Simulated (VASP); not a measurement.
# KBr (Fm-3m) in VASP: notebook

KBr is run at these levels: PBEsol; tasks: elastic constants.

Program: VASP 6.6.1. These are calculated values, not measurements. Logs are shortened: lines on timing, memory, paths and dates and some standing lists are left out, and cuts for length are marked.

### Step 1. The cell of the first run

The structure is cubic, space group Fm-3m (No. 225). The conventional cell has a = 5.494 Å, b = 5.494 Å, c = 5.494 Å, α = 90.00°, β = 90.00°, γ = 90.00°. K (site symmetry m-3m) has 6 Br at 2.75 Å within 3.6 Å. Br (site symmetry m-3m) has 6 K at 2.75 Å within 3.6 Å.

### Step 2. Elastic constants, PBEsol

INCAR reads:

```
ALGO = Normal
EDIFF = 1E-8
ENCUT = 600
GGA = PS
IBRION = 6
ISIF = 3
ISMEAR = 0
LASPH = True
LCHARG = False
LREAL = False
LWAVE = False
NELM = 100
NFREE = 2
NSW = 1
POTIM = 0.015
PREC = Accurate
SIGMA = 0.01
```

KPOINTS reads:

```
k-points
0
Gamma
  6 6 6
```

POSCAR reads:

```
KBr
1.0
    0.0000000000      2.7468304424      2.7468304424
    2.7468304424      0.0000000000      2.7468304424
    2.7468304424      2.7468304424      0.0000000000
K Br
1 1
Direct
    0.0000000000      0.0000000000      0.0000000000
    0.5000000000      0.5000000000      0.5000000000
```

Potentials or basis: VASP PAW PBE potentials, release 64 (K_sv, Br).

Started as:

```console
cat potpaw_PBE.64/K_sv/POTCAR potpaw_PBE.64/Br/POTCAR > POTCAR
mpirun -np 1 vasp_std > vasp.out
```

OUTCAR:

```text
EDIFF = 1E-8
   ENCUT = 600
   GGA = PS
   IBRION = 6
   ISIF = 3
   ISMEAR = 0
   LASPH = True
   LREAL = False
   NELM = 100
   NFREE = 2
   NSW = 1
   POTIM = 0.015
   PREC = Accurate

 ion  position               nearest neighbor table
   1  0.000  0.000  0.000-   2 2.75   2 2.75   2 2.75   2 2.75   2 2.75   2 2.75
   2  0.500  0.500  0.500-   1 2.75   1 2.75   1 2.75   1 2.75   1 2.75   1 2.75

  LATTYP: Found a face centered cubic cell.
 ALAT       =     5.4936608848

  Lattice vectors:

 A1 = (   0.0000000000,   2.7468304424,   2.7468304424)
 A2 = (   2.7468304424,   0.0000000000,   2.7468304424)
 A3 = (   2.7468304424,   2.7468304424,   0.0000000000)

Analysis of symmetry for initial positions (statically):
=====================================================================
 Subroutine PRICEL returns:
 Original cell was already a primitive cell.

 Routine SETGRP: Setting up the symmetry group for a
 face centered cubic supercell.

 Subroutine GETGRP returns: Found 48 space group operations
 (whereof 48 operations were pure point group operations)
 out of a pool of 48 trial point group operations.

The static configuration has the point symmetry O_h .

Analysis of symmetry for dynamics (positions and initial velocities):
=====================================================================
 Subroutine PRICEL returns:
 Original cell was already a primitive cell.

 Routine SETGRP: Setting up the symmetry group for a
 face centered cubic supercell.

 Subroutine GETGRP returns: Found 48 space group operations
 (whereof 48 operations were pure point group operations)
 out of a pool of 48 trial point group operations.

The dynamic configuration has the point symmetry O_h .

 Subroutine INISYM returns: Found 48 space group operations
 (whereof 48 operations are pure point group operations),
 and found     1 'primitive' translations

----------------------------------------------------------------------------------------

                                     Primitive cell

  volume of cell :      41.4501

  direct lattice vectors                    reciprocal lattice vectors
     0.000000000  2.746830442  2.746830442    -0.182027981  0.182027981  0.182027981
     2.746830442  0.000000000  2.746830442     0.182027981 -0.182027981  0.182027981
     2.746830442  2.746830442  0.000000000     0.182027981  0.182027981 -0.182027981

  length of vectors
     3.884604865  3.884604865  3.884604865     0.315281712  0.315281712  0.315281712

  position of ions in fractional coordinates (direct lattice)
     0.000000000  0.000000000  0.000000000
     0.500000000  0.500000000  0.500000000

  ion indices of the primitive-cell ions
   primitive index   ion index
                 1           1
                 2           2

----------------------------------------------------------------------------------------

 KPOINTS: k-points

Automatic generation of k-mesh.
 Grid dimensions read from file:
 generate k-points for:    6    6    6

 Generating k-lattice:

  Cartesian coordinates                     Fractional coordinates (reciprocal lattice)
    -0.030337997  0.030337997  0.030337997     0.166666667  0.000000000  0.000000000
     0.030337997 -0.030337997  0.030337997     0.000000000  0.166666667  0.000000000
     0.030337997  0.030337997 -0.030337997     0.000000000  0.000000000  0.166666667

  Length of vectors
     0.052546952  0.052546952  0.052546952
[... 210 lines left out ...]
      2     -12.0227      2.00000
      3      -9.2984      2.00000
      4      -9.2984      2.00000
      5      -9.2597      2.00000
      6       1.3303      2.00000
      7       1.4201      2.00000
      8       1.4201      2.00000
      9       7.6102      0.00000
     10       8.1639      0.00000
     11       8.3105      0.00000
     12       8.3105      0.00000
[... 331 lines left out ...]
 k-point    24 :       0.5000    0.0000    0.3333
  band No.  band energies     occupation
      1     -25.6101      2.00000
      2     -12.0918      2.00000
      3      -9.7884      2.00000
      4      -9.5020      2.00000
      5      -9.2377      2.00000
      6      -0.0518      2.00000
      7       0.5086      2.00000
      8       0.7637      2.00000
      9       6.4678      0.00000
     10      11.1588      0.00000
     11      11.6382      0.00000
     12      12.0473      0.00000

 [... further k-points ...]

[... ionic steps 4 to 14 ...]

--------------------------------------- Ionic step       15  -------------------------------------------

 number of electron      16.0000001 magnetization

------------------------ aborting loop because EDIFF is reached ----------------------------------------
[... 67 lines left out ...]
--------------------------------------- Ionic step       17  -------------------------------------------

 number of electron      16.0000001 magnetization

 Free energy of the ion-electron system (eV)
  ---------------------------------------------------
  ext. energy  EPLUGINS =         0.00000000
  ---------------------------------------------------
  free energy    TOTEN  =        -4.80658853 eV

  energy without entropy =       -4.80658853  energy(sigma->0) =       -4.80658853

 E-fermi :   1.6470     XC(G=0): -10.0640

 val. band max:        1.5167092527   @ k =   0.0000   0.0000   0.0000
 cond. band min:       5.6707288976   @ k =   0.0000   0.5000   0.5000
 fundamental gap:      4.1540196449
 Fermi energy:         1.6470387777

 k-point     1 :       0.0000    0.0000    0.0000
  band No.  band energies     occupation
      1     -25.6108      2.00000
      2     -11.9391      2.00000
      3      -9.1662      2.00000
      4      -9.1660      2.00000
      5      -9.1660      2.00000
      6       1.5162      2.00000
      7       1.5162      2.00000
      8       1.5167      2.00000
      9       7.8276      0.00000
     10       8.3468      0.00000
     11       8.3472      0.00000
     12       8.3472      0.00000
[... 331 lines left out ...]
 k-point    24 :       0.0000   -0.3333    0.3333
  band No.  band energies     occupation
      1     -25.4861      2.00000
      2     -12.2552      2.00000
      3      -9.7215      2.00000
      4      -9.2915      2.00000
      5      -8.6750      2.00000
      6      -0.3897      2.00000
      7       0.4548      2.00000
      8       0.4969      2.00000
      9       8.2613      0.00000
     10      10.3500      0.00000
     11      11.8203      0.00000
     12      11.8314      0.00000

 [... further k-points ...]

------------------------ aborting loop because EDIFF is reached ----------------------------------------

  FORCE on cell =-STRESS in cart. coord.  units (eV):
  Direction    XX          YY          ZZ          XY          YZ          ZX
  --------------------------------------------------------------------------------------
  -------------------------------------------------------------------------------------
  Total        7.9327106      7.9219721      7.9219721      0.0000000      0.0000000      0.0000000
  in kB      306.6243500    306.2092750    306.2092750      0.0000000      0.0000000      0.0000000
  external PRESSURE =     306.3476333 kB  Pullay stress =       0.0000000 kB
[... 17 lines left out ...]
  FREE ENERGIE OF THE ION-ELECTRON SYSTEM (eV)
  ---------------------------------------------------
  free  energy   TOTEN  =        -4.8065885268 eV

  energy  without entropy=       -4.8065885268  energy(sigma->0) =       -4.80658853

 INTERNAL STRAIN TENSORS FROM STRAINED CELLS
 ============================================

 INTERNAL STRAIN TENSOR FOR ION    1 for displacements in x,y,z  (eV/Angst):
          X           Y           Z          XY          YZ          ZX
  --------------------------------------------------------------------------------
  x     0.00000    -0.00000    -0.00000    -0.00000    -0.00000    -0.00000
  y    -0.00000     0.00000    -0.00000     0.00000    -0.00000     0.00000
  z     0.00000    -0.00000     0.00000     0.00000    -0.00000    -0.00000

 INTERNAL STRAIN TENSORS FROM DISPLACED ATOMS
 ============================================

 INTERNAL STRAIN TENSOR FOR ION    1 for displacements in x,y,z  (eV/Angst):
          X           Y           Z          XY          YZ          ZX
  --------------------------------------------------------------------------------
  x     0.00000     0.00000     0.00000     0.00000     0.00000     0.00000
  y     0.00000     0.00000     0.00000     0.00000     0.00000     0.00000
  z     0.00000     0.00000     0.00000     0.00000     0.00000     0.00000

 INTERNAL STRAIN TENSOR FOR ION    2 for displacements in x,y,z  (eV/Angst):
          X           Y           Z          XY          YZ          ZX
  --------------------------------------------------------------------------------
  x     0.00000     0.00000     0.00000     0.00000     0.00000     0.00000
  y     0.00000     0.00000     0.00000     0.00000     0.00000     0.00000
  z     0.00000     0.00000     0.00000     0.00000     0.00000     0.00000

 Eigenvectors and eigenvalues of the dynamical matrix
 ----------------------------------------------------

   1 f  =    8.651947 THz    54.361785 2PiTHz  288.597879 cm-1    35.781561 meV
             X         Y         Z           dx          dy          dz
      0.000000  0.000000  0.000000    -0.819428    0.000000    0.000000
      2.746830  2.746830  2.746830     0.573182    0.000000    0.000000
[... 21 lines left out ...]
   6 f/i=    0.000102 THz     0.000644 2PiTHz    0.003419 cm-1     0.000424 meV
             X         Y         Z           dx          dy          dz
      0.000000  0.000000  0.000000     0.000000    0.217744    0.530213
      2.746830  2.746830  2.746830     0.000000    0.311289    0.757998

--------------------------------------------------------------------------------------------------------

 ELASTIC MODULI CONTR FROM IONIC RELAXATION (kBar)
 Direction    XX          YY          ZZ          XY          YZ          ZX
 --------------------------------------------------------------------------------
 XX           0.0000      0.0000      0.0000      0.0000      0.0000      0.0000
 YY           0.0000      0.0000      0.0000      0.0000      0.0000      0.0000
 ZZ           0.0000      0.0000      0.0000      0.0000      0.0000      0.0000
 XY           0.0000      0.0000      0.0000      0.0000      0.0000      0.0000
 YZ           0.0000      0.0000      0.0000      0.0000      0.0000      0.0000
 ZX           0.0000      0.0000      0.0000      0.0000      0.0000      0.0000
 --------------------------------------------------------------------------------

 TOTAL ELASTIC MODULI (kBar)
 Direction    XX          YY          ZZ          XY          YZ          ZX
 --------------------------------------------------------------------------------
 XX        3025.7430     14.8044     14.8044      0.0000      0.0000     -0.0000
 YY          14.8044   3025.7430     14.8044     -0.0000     -0.0000     -0.0000
 ZZ          14.8044     14.8044   3025.7430     -0.0000      0.0000     -0.0000
 XY           0.0000     -0.0000     -0.0000   -138.6900      0.0000      0.0000
 YZ           0.0000     -0.0000      0.0000      0.0000   -138.6900      0.0000
 ZX          -0.0000     -0.0000     -0.0000      0.0000      0.0000   -138.6900
 --------------------------------------------------------------------------------
```

Wall time 2.3 min (1 thread of Intel Xeon 6975P-C (Granite Rapids), shared host); peak memory 0.23 GiB.

Results:

```yaml
Elastic_constants_C11_C12_C44: 333, 32, -14 GPa
Voigt_bulk_modulus: 132 GPa
Highest_phonon_frequency_at_Γ_LO-TO_splitting_left_out: 289 cm⁻¹
```

Phonon frequencies in cm⁻¹ (negative: imaginary):
```
              q point        frequencies
(0.000, 0.000, 0.000)  0 0 0 289 289 289
```

Elastic tensor in Voigt notation (GPa, in the Cartesian axes of the cell as first typed):
```
333  32  32   0   0   0
 32 333  32   0   0   0
 32  32 333   0   0   0
  0   0   0 -14   0   0
  0   0   0   0 -14   0
  0   0   0   0   0 -14
```

Clamped-ion elastic tensor (GPa):
```
333  32  32   0   0   0
 32 333  32   0   0   0
 32  32 333   0   0   0
  0   0   0 -14   0   0
  0   0   0   0 -14   0
  0   0   0   0   0 -14
```

Pressure term: the cell is under a pressure of 30.6 GPa, the mean of the first three numbers on OUTCAR's first "in kB" line. That line isn't among those quoted here. By convention, VASP's IBRION = 6 tables give the curvature of the energy in logarithmic strain, while the moduli and stability follow from the slopes of stress against strain. In a stressed cell the two differ by the pressure in the nine constants of the upper-left block (C11, C12, …, C33). So 30.6 GPa was added to those nine, and the others, such as C44, are unchanged. That makes C11 333 GPa in place of 303, and the Voigt bulk modulus 132 GPa in place of 102. The table in the OUTCAR excerpt is as VASP printed it.

Caveat: the cell is under stress, which shifts elastic constants; the elastic tensor has a negative eigenvalue, so either the cell is unstable as it stands or the mesh is too thin; the PAW data sets were made with another functional, which shifts forces and pressure a little.

### Step 3. Elastic constants, PBEsol

This run uses another cell than the first one, of 35.11 Å³/atom, 1.694 times its volume.

Edit INCAR of step 2 so:

```diff
@@ -7,6 +7,6 @@
 ISMEAR = 0
-LASPH = True
-LCHARG = False
-LREAL = False
-LWAVE = False
+LASPH = T
+LCHARG = F
+LREAL = F
+LWAVE = F
 NELM = 100
```

KPOINTS is that of step 2.

POSCAR reads:

```
KBr
1.0
    0.0000000000      3.2745247507      3.2745247507
    3.2745247507      0.0000000000      3.2745247507
    3.2745247507      3.2745247507      0.0000000000
K Br
1 1
Direct
    0.0000000000      0.0000000000      0.0000000000
    0.5000000000      0.5000000000      0.5000000000
```

Potentials or basis: VASP PAW PBE potentials, release 64 (K_sv, Br).

Started as:

```console
cat potpaw_PBE.64/K_sv/POTCAR potpaw_PBE.64/Br/POTCAR > POTCAR
mpirun -np 1 vasp_std > vasp.out
```

Wall time 6 min (1 thread of Intel Xeon 6975P-C (Granite Rapids), shared host); peak memory 0.31 GiB.

It converged, with:

| Item | Value |
| --- | --- |
| Elastic constants C11, C12, C44 | 38, 5, 5 GPa |
| Voigt bulk modulus | 16 GPa |
| Highest phonon frequency at Γ, LO-TO splitting left out | 113 cm⁻¹ |

Phonon frequencies in cm⁻¹ (negative: imaginary):
```
              q point        frequencies
(0.000, 0.000, 0.000)  0 0 0 113 113 113
```

Elastic tensor in Voigt notation (GPa, in the Cartesian axes of the cell as first typed):
```
38  5  5  0  0  0
 5 38  5  0  0  0
 5  5 38  0  0  0
 0  0  0  5  0  0
 0  0  0  0  5  0
 0  0  0  0  0  5
```

Clamped-ion elastic tensor (GPa):
```
38  5  5  0  0  0
 5 38  5  0  0  0
 5  5 38  0  0  0
 0  0  0  5  0  0
 0  0  0  0  5  0
 0  0  0  0  0  5
```

Caveat: the PAW data sets were made with another functional, which shifts forces and pressure a little.
